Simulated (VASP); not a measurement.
Nd3Si2I:

```
Nd Si I
1.0
     6.35594    0.00000    0.00000
    -3.17797    5.50440    0.00000
     0.00000    0.00000    4.81822
Nd Si I
3 2 1
Direct
  0.34528 0.00000 0.50000
  0.00000 0.34528 0.50000
  0.65472 0.65472 0.50000
  0.33333 0.66667 0.50000
  0.66667 0.33333 0.50000
  0.00000 0.00000 0.50000
```

The cell was generated, and may not be a known phase.

```yaml
Program: VASP 6.6.1
Task: relaxation of cell and atoms
Functional: PBE
Potentials_or_basis: VASP PAW PBE potentials, release 64 (Nd_3, Si, I), 4f in core
Cutoff: 500 eV
k_mesh: 2 × 2 × 3
Occupations: gaussian, width 0.15 eV
Spin: no spin polarisation
```

At the start: pressure 86.5 GPa; volume 28.09 Å³/atom.

Task: Where does the relaxation end?

Result: Over 23 steps the energy falls by 5887.9 meV/atom and the volume is 39.66 Å³/atom (+41.2 %); space group P-62m (No. 189, to 0.1 Å) before and after.

Step by step:
| step | energy change (eV) | largest force (eV/Å) | pressure (GPa) | volume (Å³) |
| --- | --- | --- | --- | --- |
| 1 | 0.0000 | 8.9168 | 86.55 | 168.57 |
| 2 | -20.4629 | 0.3362 | -4.43 | 732.88 |
| 3 | -24.1796 | 0.3027 | -4.38 | 624.05 |
| 4 | -26.7687 | 0.2615 | -4.63 | 550.00 |
| 5 | -33.4214 | 0.7799 | -1.01 | 332.74 |
| 6 | -33.4265 | 0.9162 | 0.21 | 318.33 |
| 7 | -33.5005 | 0.7607 | -0.49 | 325.95 |
| 8 | -33.5029 | 0.7990 | -0.23 | 322.32 |
| 9 | -33.6499 | 0.7328 | -0.53 | 318.29 |
| 10 | -34.1954 | 0.4521 | -1.50 | 305.71 |
| 11 | -34.8374 | 0.5978 | -3.07 | 278.24 |
| 12 | -34.8964 | 0.6690 | -2.90 | 273.16 |
| 13 | -34.9800 | 0.8435 | -2.41 | 262.10 |
| 14 | -34.8753 | 1.2721 | -0.79 | 240.56 |
| 15 | -34.9935 | 0.9199 | -2.15 | 257.60 |
| 16 | -35.0570 | 0.8652 | -1.86 | 255.23 |
| 17 | -35.1894 | 0.6820 | -0.87 | 248.17 |
| 18 | -35.1480 | 0.2303 | 1.71 | 234.33 |
| 19 | -35.2244 | 0.5215 | 0.06 | 242.60 |
| 20 | -35.2542 | 0.4418 | 0.05 | 241.89 |
| 21 | -35.3131 | 0.2219 | 0.08 | 239.71 |
| 22 | -35.2936 | 0.1415 | 0.35 | 235.21 |
| 23 | -35.3276 | 0.0648 | 0.15 | 237.94 |

Final structure:
```yaml
crystal:
  lattice:
    - [8.83367, 0.00000, 0.00000]
    - [-4.41683, 7.65018, 0.00000]
    - [0.00000, 0.00000, 3.52098]
  atoms:
    - { symbol: Nd, position: [0.36014, 0.00000, 0.50000] }
    - { symbol: Nd, position: [0.00000, 0.36014, 0.50000] }
    - { symbol: Nd, position: [0.63986, 0.63986, 0.50000] }
    - { symbol: Si, position: [0.33333, 0.66667, 0.50000] }
    - { symbol: Si, position: [0.66667, 0.33333, 0.50000] }
    - { symbol: I, position: [0.00000, 0.00000, 0.50000] }
```

Caveat: the k points lie up to 0.59 Å⁻¹ apart in the final cell; the volume moved by over 15 % at a fixed basis, so the end points are rough; the run has no spin polarisation; the relaxation stopped at a loose force limit of 0.08 eV/Å, so its end isn't a converged minimum.

The PBE cell relaxation behind this (6 atoms in its input) needed 5.4 min of wall time on one MPI rank of Intel Xeon 6975P-C (Granite Rapids). Command: `mpirun -np 1 vasp_std > vasp.out`. The host was shared with other jobs, which can slow a run.
